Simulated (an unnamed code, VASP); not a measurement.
GaPH2 in VASP and in the unnamed code

```
Ga P H
1.0
     3.64500    0.00000    0.00000
    -1.82250    3.15666    0.00000
     0.00000    0.00000   32.00000
Ga P H
1 1 2
Direct
  0.33333 0.66667 0.51234
  0.66667 0.33333 0.48789
  0.33333 0.66667 0.56099
  0.66667 0.33333 0.44346
```

Alike in both runs: task single point; functional PBE; dispersion D3(BJ); k mesh 9 × 9 × 1; occupations gaussian, width 0.02 eV; no spin polarisation.

```csv
,VASP,unnamed code
version,VASP 6.6.1,unnamed code
potentials or method,"VASP PAW PBE potentials, release 64 (Ga_d, P, H), cutoff 400 eV","scalar-relativistic, plane waves, PAW"
valence electrons in the cell,20,20
```

The unnamed code gave:

```
gap on the k mesh at the Fermi level (eV) : 3.05
least direct gap on the mesh (eV)         : 3.11
rms of the force components (eV/Å)        : 0.376
```

Problem. What did VASP give for the same quantities?

Solution. gap on the k mesh at the Fermi level (eV): 3.05; least direct gap on the mesh (eV): 3.11; rms of the force components (eV/Å): 0.382.

Atom by atom the forces differ by 0.010 eV/Å (rms over components).

How long it took:

|  | VASP | unnamed code |
| --- | --- | --- |
| wall time | not given | 5.8 s |
| run on | 1 core | 1 thread |
| processor | Intel Xeon 6975P-C (Granite Rapids) | Arm Neoverse V2 |
| launch command | `mpirun -np 1 vasp_std > vasp.out` | `dft run input.yaml --threads 1 --pin off --max-ram 3072MiB --backend cpu --events-out ev --progress --plain --runs-dir out` |

Each time is that of a single run on a host shared with other jobs, which can slow it. A run may also have computed things that aren't shown. The unnamed code was a development build. These times show the scale of the cost.
